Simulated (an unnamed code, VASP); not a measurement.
# One calculation of InAgTe2, two programs

Contents of POSCAR:

```
InAgTe2
1.0
   -3.2604079500      3.2604079500      6.4175039300
    3.2604079500     -3.2604079500      6.4175039300
    3.2604079500      3.2604079500     -6.4175039300
In Ag Te
2 2 4
Direct
    0.5000000000      0.5000000000      0.0000000000
    0.2500000000      0.7500000000      0.5000000000
    0.0000000000      0.0000000000      0.0000000000
    0.7500000000      0.2500000000      0.5000000000
    0.3750000000      0.3719264500      0.4969264500
    0.6280735500      0.1250000000      1.0030735500
    0.8750000000      0.8780735500      0.5030735500
    0.1219264500      0.6250000000     -0.0030735500
```

INCAR.step1

```
ALGO = Normal
EDIFF = 1E-5
ENCUT = 550
GGA = PE
GGA_COMPAT = False
ISMEAR = -1
KPAR = 4
LASPH = True
LCHARG = False
LMAXMIX = 4
LNONCOLLINEAR = True
LREAL = False
LSORBIT = True
LWAVE = True
MAGMOM = 0 0 0 0 0 0 0 0 0 0 0 0 0 0 0 0 0 0 0 0 0 0 0 0
NBANDS = 90
NELM = 200
PREC = Accurate
SIGMA = 0.02
```

File INCAR.step2:

```
ALGO = Normal
EDIFF = 1E-6
ENCUT = 550
GGA_COMPAT = False
ISIF = 2
ISMEAR = -1
ISTART = 1
KPAR = 4
LASPH = True
LCHARG = False
LMAXMIX = 4
LMIXTAU = True
LNONCOLLINEAR = True
LORBIT = 11
LORBMOM = True
LREAL = False
LSORBIT = True
LWAVE = False
MAGMOM = 0 0 0 0 0 0 0 0 0 0 0 0 0 0 0 0 0 0 0 0 0 0 0 0
METAGGA = R2SCAN
NBANDS = 90
NELM = 200
PREC = Accurate
SIGMA = 0.02
```

KPOINTS

```
k-points
0
Gamma
  4 4 4
```

Input for the unnamed code:

```yaml
crystal:
  lattice:
    - [-3.26040795, 3.26040795, 6.41750393]
    - [3.26040795, -3.26040795, 6.41750393]
    - [3.26040795, 3.26040795, -6.41750393]
  atoms:
    - { symbol: In, position: [0.5, 0.5, 0.0] }
    - { symbol: In, position: [0.25, 0.75, 0.5] }
    - { symbol: Ag, position: [0.0, 0.0, 0.0] }
    - { symbol: Ag, position: [0.75, 0.25, 0.5] }
    - { symbol: Te, position: [0.375, 0.37192645, 0.49692645] }
    - { symbol: Te, position: [0.62807355, 0.125, 1.00307355] }
    - { symbol: Te, position: [0.875, 0.87807355, 0.50307355] }
    - { symbol: Te, position: [0.12192645, 0.625, -0.00307355] }
  symmetry: { tolerance: 0.0003 }
hamiltonian:
  xc: r2scan
  pseudopotentials: { kind: paw_fr, paw: { folder: soft_1 } }
basis:
  ecutwfc: 500
magnetization:
  noncollinear: true
  spin_orbit: true
scf:
  occupations: { method: fermi_dirac, width: 0.02 }
kpoints:
  mp_grid: { grid: [4, 4, 4], shift: [0, 0, 0] }
  band_path:
    path:
      - [0.0, 0.0, 0.0]
      - [0.0, 0.0, 0.5]
      - [0.25, 0.25, 0.25]
      - [0.0, 0.5, 0.0]
      - [0.0, 0.0, 0.0]
      - [0.5, 0.5, -0.5]
      - [0.31452851, 0.68547149, -0.31452851]
      - [-0.31452851, 0.31452851, 0.31452851]
      - [0.0, 0.0, 0.0]
      - [0.0, 0.0, 0.5]
      - [-0.12905701, 0.12905701, 0.5]
    npoints: 7
output:
  forces: true
  stress: true
  eigenvalues: true
  bader: true
  populations: true
  elf: true
  write_potential: true
  write_density: true
  volumetric_format: npy
  dos:
    e_range: [-12, 8]
    de: 0.05
    projected: { site_lists: { Ag: [Ag], In: [In], Te: [Te] } }
    method: { smearing: { sigma: 0.1, scheme: gaussian } }
```

Alike in both runs: task single point; functional r2SCAN; k mesh 4 × 4 × 4; occupations fermi-dirac, width 0.02 eV; non-collinear spin, spin-orbit coupling.

|  | VASP | unnamed code |
| --- | --- | --- |
| version | VASP 6.6.1 | unnamed code |
| potentials or method | VASP PAW PBE potentials, release 64 (In_d, Ag, Te) | PAW plane waves |
| plane-wave cutoff (eV) | 550 | 500 |
| valence electrons in the cell | 72 | 128 |

|  | VASP | unnamed code | unnamed code less VASP |
| --- | --- | --- | --- |
| pressure (GPa) | 0.0 | 0.0 | +0.05 |
| rms of the force components (eV/Å) | 0.011 | 0.003 | -0.0086 |

VASP's potentials were made for PBE, not for r2SCAN. Atom by atom the forces differ by 0.009 eV/Å (rms over components). VASP's potentials hold 72 valence electrons a cell and the unnamed code's 128, so a difference there can come from the potentials and not from the codes.

Run times:

- unnamed code: 15 min of wall time on 2 threads of an Arm Neoverse V2, started by `dft run input.yaml --threads 2 --pin off --max-ram 5632MiB --backend cpu --events-out ev --progress --plain --runs-dir out`.

Each run was timed once on a shared host, so it is rough. A time includes anything else that the run computed. The unnamed code was a development build.
